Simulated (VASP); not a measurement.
# NaGaO3 (R-3) in VASP: a series of runs

NaGaO3 is run at these levels: PBE, PBE+D4; tasks: single point.

Program: VASP 6.6.1. These are calculated values, not measurements. Logs are shortened: lines on timing, memory, paths and dates and some standing lists are left out, and cuts for length are marked.

## (1) The cell of the first run

The structure is trigonal, space group R-3 (No. 148). The conventional cell has a = 5.102 Å, b = 5.102 Å, c = 15.334 Å, α = 90.00°, β = 90.00°, γ = 120.00°. Na (site symmetry 3) has 6 O at 2.23 to 2.46 Å and 3 Na at 3.06 Å and 1 Ga at 3.07 Å within 3.1 Å. Within 2.5 Å of Ga (site symmetry 3) lie 6 O at 1.90 to 1.93 Å. O (site symmetry 1) has 2 Ga at 1.90 to 1.93 Å and 2 Na at 2.23 to 2.46 Å and 1 O at 2.44 Å within 2.5 Å.

## (2) Single point, PBE

Input file INCAR:

```
SYSTEM = NaGaO3
  ALGO = Normal
  EDIFF = 1E-6
  ENCUT = 600
  GGA = PE
  GGA_COMPAT = .False.
  ISIF = 2
  ISMEAR = 0
  LASPH = .True.
  LCHARG = .False.
  LREAL = .False.
  LWAVE = .False.
  NBANDS = 49
  NELM = 120
  PREC = Accurate
  SIGMA = 0.1861
```

Input file KPOINTS:

```
k-points
0
Gamma
  4 4 4
  0 0 0
```

Input file POSCAR:

```
NaGaO3
1.0
    2.5509510000      4.4183750000      0.0000000000
   -2.5509510000      4.4183750000      0.0000000000
    0.0000000000     -2.9455800000      5.1112080000
Na Ga O
2 2 6
Direct
    0.6391000000      0.6391000000      0.9173000000
    0.3609000000      0.3609000000      0.0827000000
    0.8390400000      0.8390400000      0.5171200000
    0.1609600000      0.1609600000      0.4828800000
    0.8099000000      0.0413000000      0.2914000000
    0.4402000000      0.8099000000      0.2914000000
    0.0413000000      0.4402000000      0.2914000000
    0.1901000000      0.9587000000      0.7086000000
    0.5598000000      0.1901000000      0.7086000000
    0.9587000000      0.5598000000      0.7086000000
```

Potentials or basis: VASP PAW PBE potentials, release 64 (Na_pv, Ga_d, O).

The run is started by

```
cat potpaw_PBE.64/Na_pv/POTCAR potpaw_PBE.64/Ga_d/POTCAR potpaw_PBE.64/O/POTCAR > POTCAR
mpirun -np 1 vasp_std > vasp.out
```

OUTCAR:

```text
SYSTEM = NaGaO3
   EDIFF = 1E-6
   ENCUT = 600
   GGA = PE
   ISIF = 2
   ISMEAR = 0
   LASPH = .True.
   LREAL = .False.
   NELM = 120
   PREC = Accurate

 ion  position               nearest neighbor table
   1  0.639  0.639  0.917-  10 2.23   8 2.23   9 2.23
   2  0.361  0.361  0.083-   7 2.23   5 2.23   6 2.23
   3  0.839  0.839  0.517-  10 1.90   9 1.90   8 1.90   5 1.93   7 1.93   6 1.93
   4  0.161  0.161  0.483-   7 1.90   6 1.90   5 1.90   8 1.93  10 1.93   9 1.93
   5  0.810  0.041  0.291-   4 1.90   3 1.93   2 2.23
   6  0.440  0.810  0.291-   4 1.90   3 1.93   2 2.23
   7  0.041  0.440  0.291-   4 1.90   3 1.93   2 2.23
   8  0.190  0.959  0.709-   3 1.90   4 1.93   1 2.23
   9  0.560  0.190  0.709-   3 1.90   4 1.93   1 2.23
  10  0.959  0.560  0.709-   3 1.90   4 1.93   1 2.23

  LATTYP: Found a trigonal (rhomboedric) cell.
 ALAT       =     5.8992307410
 COS(alpha) =     0.6260242327

  Lattice vectors:

 A1 = (   2.5509510000,   1.4727950000,   5.1112080000)
 A2 = (  -2.5509510000,   1.4727950000,   5.1112080000)
 A3 = (   0.0000000000,  -2.9455800000,   5.1112080000)

Analysis of symmetry for initial positions (statically):
=====================================================================
 Subroutine PRICEL returns:
 Original cell was already a primitive cell.

 Routine SETGRP: Setting up the symmetry group for a
 trigonal (rhombohedral) supercell.

 Subroutine GETGRP returns: Found  6 space group operations
 (whereof  6 operations were pure point group operations)
 out of a pool of 12 trial point group operations.

The static configuration has the point symmetry S_6 .

Analysis of symmetry for dynamics (positions and initial velocities):
=====================================================================
 Subroutine PRICEL returns:
 Original cell was already a primitive cell.

 Routine SETGRP: Setting up the symmetry group for a
 trigonal (rhombohedral) supercell.

 Subroutine GETGRP returns: Found  6 space group operations
 (whereof  6 operations were pure point group operations)
 out of a pool of 12 trial point group operations.

The dynamic configuration has the point symmetry S_6 .

 Subroutine INISYM returns: Found  6 space group operations
 (whereof  6 operations are pure point group operations),
 and found     1 'primitive' translations

----------------------------------------------------------------------------------------

                                     Primitive cell

  volume of cell :     115.2174

  direct lattice vectors                    reciprocal lattice vectors
     2.550951000  4.418375000  0.000000000     0.196005333  0.113163776  0.065216081
    -2.550951000  4.418375000  0.000000000    -0.196005333  0.113163776  0.065216081
     0.000000000 -2.945580000  5.111208000     0.000000000  0.000000000  0.195648465

  length of vectors
     5.101900493  5.101900493  5.899227810     0.235536129  0.235536129  0.195648465

  position of ions in fractional coordinates (direct lattice)
     0.639100000  0.639100000  0.917300000
     0.360900000  0.360900000  0.082700000
     0.839040000  0.839040000  0.517120000
     0.160960000  0.160960000  0.482880000
     0.809900000  0.041300000  0.291400000
     0.440200000  0.809900000  0.291400000
     0.041300000  0.440200000  0.291400000
     0.190100000  0.958700000  0.708600000
     0.559800000  0.190100000  0.708600000
     0.958700000  0.559800000  0.708600000

  ion indices of the primitive-cell ions
   primitive index   ion index
                 1           1
                 2           2
                 3           3
                 4           4
                 5           5
                 6           6
                 7           7
                 8           8
                 9           9
                10          10

----------------------------------------------------------------------------------------

 KPOINTS: k-points

Automatic generation of k-mesh.
 Grid dimensions read from file:
 generate k-points for:    4    4    4

 Generating k-lattice:

  Cartesian coordinates                     Fractional coordinates (reciprocal lattice)
     0.049001333  0.028290944  0.016304020     0.250000000 -0.000000000  0.000000000
    -0.049001333  0.028290944  0.016304020    -0.000000000  0.250000000  0.000000000
     0.000000000  0.000000000  0.048912116     0.000000000  0.000000000  0.250000000

  Length of vectors
     0.058884032  0.058884032  0.048912116

  Shift w.r.t. Gamma in fractional coordinates (k-lattice)
     0.000000000  0.000000000  0.000000000

 Subroutine IBZKPT returns following result:
 ===========================================

 Found     14 irreducible k-points:

 Following reciprocal coordinates:
            Coordinates               Weight
  0.000000  0.000000  0.000000      1.000000
  0.250000  0.000000  0.000000      6.000000
  0.500000  0.000000  0.000000      3.000000
  0.250000  0.250000  0.000000      6.000000
  0.500000  0.250000  0.000000      6.000000
 -0.250000  0.250000 -0.250000      6.000000
 -0.250000  0.250000  0.000000      6.000000
  0.500000  0.500000  0.000000      3.000000
  0.000000  0.000000  0.250000      2.000000
  0.250000  0.000000  0.250000      6.000000
  0.500000  0.000000  0.250000      6.000000
  0.250000  0.250000  0.250000      6.000000
  0.500000  0.250000  0.250000      6.000000
  0.000000  0.000000  0.500000      1.000000
   k-points           NKPTS =     14   k-points in BZ     NKDIM =     14   number of bands    NBANDS=     49
   number of dos      NEDOS =    301   number of ions     NIONS =     10
   total plane-waves  NPLWV =  84672
   dimension x,y,z NGX =    42 NGY =   42 NGZ =   48
   dimension x,y,z NGXF=    84 NGYF=   84 NGZF=   96
   ions per type =               2   2   6
   NGX,Y,Z   is equivalent  to a cutoff of  13.69, 13.69, 13.53 a.u.
   NGXF,Y,Z  is equivalent  to a cutoff of  27.37, 27.37, 27.05 a.u.
 SYSTEM =  NaGaO3
   PREC   = accura    normal or accurate (medium, high low for compatibility)
   ISTART =      0    job   : 0-new  1-cont  2-samecut
   ICHARG =      2    charge: 1-file 2-atom 10-const
   ISPIN  =      1    spin polarized calculation?
   LNONCOLLINEAR =      F non collinear calculations
   LSORBIT =      F    spin-orbit coupling
   LASPH  =      T    aspherical Exc in radial PAW
   ENCUT  =  600.0 eV  44.10 Ry    6.64 a.u.  10.19 10.19 11.78*2*pi/ulx,y,z
   NELM   =    120;   NELMIN=  2; NELMDL= -5     # of ELM steps
   EDIFF  = 0.1E-05   stopping-criterion for ELM
   LREAL  =      F    real-space projection
   EDIFFG = 0.1E-04   stopping-criterion for IOM
   NSW    =      0    number of steps for IOM
   IBRION =     -1    ionic relax: 0-MD 1-quasi-New 2-CG
   NFREE  =      0    steps in history (QN), initial steepest desc. (CG)
   ISIF   =      2    stress and relaxation
   ISYM   =      2    0-nonsym 1-usesym 2-fastsym
   POTIM  = 0.5000    time-step for ionic-motion
   TEBEG  =    0.0;   TEEND  =   0.0 temperature during run
   PSTRESS=    0.0 pullay stress
   NELECT =      76.0000    total number of electrons
   NUPDOWN=      -1.0000    fix difference up-down
   EMIN   =  10.00;   EMAX   =-10.00  energy-range for DOS
   EFERMI =   0.00;   METHOD = LEGACY
   ISMEAR =     0;   SIGMA  =   0.19  broadening in eV -4-tet -1-fermi 0-gaus
   EFERMI_NEDOS =   21; number of points for ismear=-14 and -15
   IALGO  =     38    algorithm
   IMIX   =      4    mixing-type and parameters
     AMIX     =   0.40;   BMIX     =  1.00
     AMIX_MAG =   1.60;   BMIX_MAG =  1.00
  volume/ion in A,a.u.               =      11.52        77.75
  Fermi-wavevector in a.u.,A,eV,Ry     =   1.425082  2.693015 27.631522  2.030860
  Thomas-Fermi vector in A             =   2.545505
   LORBIT       =      0    0 simple, 1 ext, 2 COOP (PROOUT), +10 PAW based schemes
   GGA     = PE    functional components
   LHFCALC =     F    Hartree Fock is set to
   AEXX    =    0.0000 exact exchange contribution
   IVDW    =     0    specifies the selected vdW correction
   LEPSILON=     F    determine dielectric tensor
   LRPA    =     F    only Hartree local field effects (RPA)
 non-spin polarized calculation
 Gauss-broadening in eV      SIGMA  =   0.19
  energy-cutoff  :      600.00
  volume of cell :      115.22
 maximum number of plane-waves:      3864
 NGX is ok and might be reduce to    42
   NGX = 21   NGY = 21   NGZ = 23

 number of electron      75.9999990 magnetization

 Free energy of the ion-electron system (eV)
  ---------------------------------------------------
  ext. energy  EPLUGINS =         0.00000000
  ---------------------------------------------------
  free energy    TOTEN  =       -47.03669143 eV

  energy without entropy =      -46.66557832  energy(sigma->0) =      -46.85113487

 E-fermi :   0.9674     XC(G=0): -10.2688

 val. band max:        0.9615658657   @ k =   0.5000   0.2500   0.0000
 cond. band min:       0.9743138226   @ k =   0.5000   0.2500   0.2500
 fundamental gap:      0.0127479569
 Fermi energy:         0.9674248444

 k-point     1 :       0.0000    0.0000    0.0000
  band No.  band energies     occupation
      1     -19.2941      2.00000
      2     -19.2941      2.00000
      3     -19.2733      2.00000
      4     -19.2105      2.00000
      5     -19.2010      2.00000
      6     -19.2010      2.00000
[... 41 lines left out ...]
     48      13.7391      0.00000
     49      13.7391      0.00000

 k-point     2 :       0.2500    0.0000    0.0000
  band No.  band energies     occupation
      1     -19.3103      2.00000
      2     -19.3022      2.00000
      3     -19.2520      2.00000
      4     -19.2366      2.00000
      5     -19.1995      2.00000
      6     -19.1899      2.00000
[... 616 lines left out ...]
 k-point    14 :       0.0000    0.0000    0.5000
  band No.  band energies     occupation
      1     -19.3107      2.00000
      2     -19.2942      2.00000
      3     -19.2942      2.00000
      4     -19.2077      2.00000
      5     -19.2008      2.00000
      6     -19.2008      2.00000
[... 41 lines left out ...]
     48      13.8468      0.00000
     49      13.8695      0.00000

------------------------ aborting loop because EDIFF is reached ----------------------------------------

  FORCE on cell =-STRESS in cart. coord.  units (eV):
  Direction    XX          YY          ZZ          XY          YZ          ZX
  --------------------------------------------------------------------------------------
  -------------------------------------------------------------------------------------
  Total        8.7769279      8.7769210      8.8160017      0.0000001      0.0000057     -0.0000000
  in kB      122.0491820    122.0490859    122.5925298      0.0000009      0.0000800     -0.0000000
  external PRESSURE =     122.2302659 kB  Pullay stress =       0.0000000 kB

 VOLUME and BASIS-vectors are now :
 -----------------------------------------------------------------------------
  energy-cutoff  :      600.00
  volume of cell :      115.22
      direct lattice vectors                 reciprocal lattice vectors
     2.550951000  4.418375000  0.000000000     0.196005333  0.113163776  0.065216081
    -2.550951000  4.418375000  0.000000000    -0.196005333  0.113163776  0.065216081
     0.000000000 -2.945580000  5.111208000     0.000000000  0.000000000  0.195648465

 POSITION                                       TOTAL-FORCE (eV/Angst)
 -----------------------------------------------------------------------------------
      0.00000      2.94559      4.68851         0.000000      0.000000      0.158136
      0.00000      2.94558      0.42270         0.000000     -0.000000     -0.158136
      0.00000      5.89117      2.64311         0.000000      0.000000      0.132404
      0.00000      0.00000      2.46810         0.000000     -0.000000     -0.132404
      1.96066      2.90258      1.48941        -0.190545     -0.099929     -0.846726
     -0.94309      4.66507      1.48941         0.181814     -0.115053     -0.846726
     -1.01757      1.26911      1.48941         0.008732      0.214981     -0.846726
     -1.96066      2.98859      3.62180         0.190545      0.099929      0.846726
      0.94309      1.22610      3.62180        -0.181814      0.115053      0.846726
      1.01757      4.62206      3.62180        -0.008732     -0.214981      0.846726
 -----------------------------------------------------------------------------------
    total drift:                               -0.000000      0.000000     -0.000000

  FREE ENERGIE OF THE ION-ELECTRON SYSTEM (eV)
  ---------------------------------------------------
  free  energy   TOTEN  =       -47.0366914278 eV

  energy  without entropy=      -46.6655783220  energy(sigma->0) =      -46.85113487
```

Run time: 2 min. Hardware: 1 thread of Intel Xeon 8481C, shared host; peak memory 0.32 GiB.

Results:

```
Free energy            : -47.0367 eV
Pressure               : 12.2 GPa
Largest force          : 0.874 eV/Å
Band gap on the k mesh : zero (bands 38 and 39 overlap by 0.06 eV)
```

Forces in eV/Å, atoms in the order of the input:
```
Na   0.000  0.000  0.158
Na   0.000  0.000 -0.158
Ga   0.000  0.000  0.132
Ga   0.000  0.000 -0.132
O   -0.191 -0.100 -0.847
O    0.182 -0.115 -0.847
O    0.009  0.215 -0.847
O    0.191  0.100  0.847
O   -0.182  0.115  0.847
O   -0.009 -0.215  0.847
```

Levels at points of the mesh, in eV from the Fermi level:
| k point | band 36 | band 37 | band 38 | band 39 | band 40 | band 41 |
| --- | --- | --- | --- | --- | --- | --- |
| (0.00, 0.00, 0.00) | -0.23 | -0.06 | -0.06 | 0.05 | 0.05 | 5.73 |
| (0.50, 0.00, 0.00) | -0.15 | -0.07 | -0.06 | -0.02 | 0.04 | 8.28 |
| (0.50, 0.50, 0.00) | -0.45 | -0.09 | -0.08 | -0.02 | 0.07 | 8.61 |
| (0.00, 0.00, 0.50) | -0.30 | -0.04 | -0.04 | 0.10 | 0.10 | 7.29 |

Caveat: the k points lie up to 0.37 Å⁻¹ apart.

## (3) Single point, PBE+D4

Input file INCAR:

```
ALGO = Normal ; EDIFF = 1E-6
ENCUT = 600 ; GGA = PE
GGA_COMPAT = F ; ISIF = 2
ISMEAR = 0 ; IVDW = 13
LASPH = T ; LCHARG = F
LREAL = F ; LWAVE = F
NBANDS = 49 ; NELM = 120
PREC = Accurate ; SIGMA = 0.1861
```

Input file KPOINTS:

```
k-points
0
Gamma
  4 4 4
```

POSCAR is that of step 2.

Potentials or basis: VASP PAW PBE potentials, release 64 (Na_pv, Ga_d, O).

The run is started by

```
cat potpaw_PBE.64/Na_pv/POTCAR potpaw_PBE.64/Ga_d/POTCAR potpaw_PBE.64/O/POTCAR > POTCAR
mpirun -np 1 vasp_std > vasp.out
```

Run time: 2.3 min. Hardware: 1 thread of Intel Xeon 8481C, shared host; peak memory 0.32 GiB.

The run converged. Its results:

- Free energy: -48.6712 eV
- Pressure: 9.8 GPa
- Largest force: 0.873 eV/Å
- Band gap on the k mesh: zero (bands 38 and 39 overlap by 0.06 eV)
- Dispersion energy per atom: -0.163 eV

Forces on the atoms (eV/Å):
```
Na   0.000  0.000  0.146
Na   0.000  0.000 -0.146
Ga   0.000  0.000  0.143
Ga   0.000  0.000 -0.143
O   -0.200 -0.095 -0.844
O    0.183 -0.126 -0.844
O    0.018  0.221 -0.844
O    0.200  0.095  0.844
O   -0.183  0.126  0.844
O   -0.018 -0.221  0.844
```

Stress tensor (GPa, compression positive):
```
9.78 0.00 0.00
0.00 9.78 0.00
0.00 0.00 9.94
```

Levels at points of the mesh, in eV from the Fermi level:
| k point | band 35 | band 36 | band 37 | band 38 | band 39 | band 40 | band 41 | band 42 |
| --- | --- | --- | --- | --- | --- | --- | --- | --- |
| (0.00, 0.00, 0.00) | -0.23 | -0.23 | -0.06 | -0.06 | 0.05 | 0.05 | 5.73 | 9.70 |
| (0.50, 0.00, 0.00) | -0.36 | -0.15 | -0.07 | -0.06 | -0.02 | 0.04 | 8.28 | 8.96 |
| (0.50, 0.50, 0.00) | -0.47 | -0.45 | -0.09 | -0.08 | -0.02 | 0.07 | 8.61 | 9.15 |
| (0.00, 0.00, 0.50) | -0.30 | -0.30 | -0.04 | -0.04 | 0.10 | 0.10 | 7.29 | 8.55 |

Caveat: the k points lie up to 0.37 Å⁻¹ apart.

## (4) Single point, PBE

Input file INCAR:

```
PREC = Accurate
ENCUT = 600
EDIFF = 1E-6
ISMEAR = 0
SIGMA = 0.1861
LREAL = False
LASPH = True
NELM = 120
ALGO = Normal
ISIF = 2
LWAVE = False
LCHARG = False
GGA = PE
ISYM = 0
NBANDS = 49
GGA_COMPAT = False
```

Input file KPOINTS:

```
regular mesh
0
Gamma
  4 4 4
```

POSCAR is that of step 3.

The run is started by

```
cat potpaw_PBE.64/Na_pv/POTCAR potpaw_PBE.64/Ga_d/POTCAR potpaw_PBE.64/O/POTCAR > POTCAR
mpirun -np 1 vasp_std > vasp.out
```

It took 5.8 min on 1 thread of Intel Xeon 8481C, shared host; peak memory 0.4 GiB.

The run converged. Its results:

```
Free energy            : -47.0367 eV
Pressure               : 12.2 GPa
Largest force          : 0.874 eV/Å
Band gap on the k mesh : zero (bands 38 and 39 overlap by 0.06 eV)
```

Forces on the atoms (eV/Å):
```
Na   0.000  0.000  0.158
Na   0.000  0.000 -0.158
Ga   0.000  0.000  0.132
Ga   0.000  0.000 -0.132
O   -0.191 -0.100 -0.847
O    0.182 -0.115 -0.847
O    0.009  0.215 -0.847
O    0.191  0.100  0.847
O   -0.182  0.115  0.847
O   -0.009 -0.215  0.847
```

Levels at points of the mesh, in eV from the Fermi level:
| k point | band 36 | band 37 | band 38 | band 39 | band 40 | band 41 |
| --- | --- | --- | --- | --- | --- | --- |
| (0.00, 0.00, 0.00) | -0.23 | -0.06 | -0.06 | 0.05 | 0.05 | 5.73 |
| (0.50, 0.00, 0.00) | -0.15 | -0.07 | -0.06 | -0.02 | 0.04 | 8.28 |
| (0.00, 0.50, 0.00) | -0.15 | -0.07 | -0.06 | -0.02 | 0.04 | 8.28 |
| (0.50, 0.50, 0.50) | -0.15 | -0.07 | -0.06 | -0.02 | 0.04 | 8.28 |
| (0.50, 0.50, 0.00) | -0.45 | -0.09 | -0.08 | -0.02 | 0.07 | 8.61 |
| (0.00, 0.50, 0.50) | -0.45 | -0.09 | -0.08 | -0.02 | 0.07 | 8.61 |
| (0.50, 0.00, 0.50) | -0.45 | -0.09 | -0.08 | -0.02 | 0.07 | 8.61 |
| (0.00, 0.00, 0.50) | -0.30 | -0.04 | -0.04 | 0.10 | 0.10 | 7.29 |

Caveat: the k points lie up to 0.37 Å⁻¹ apart.
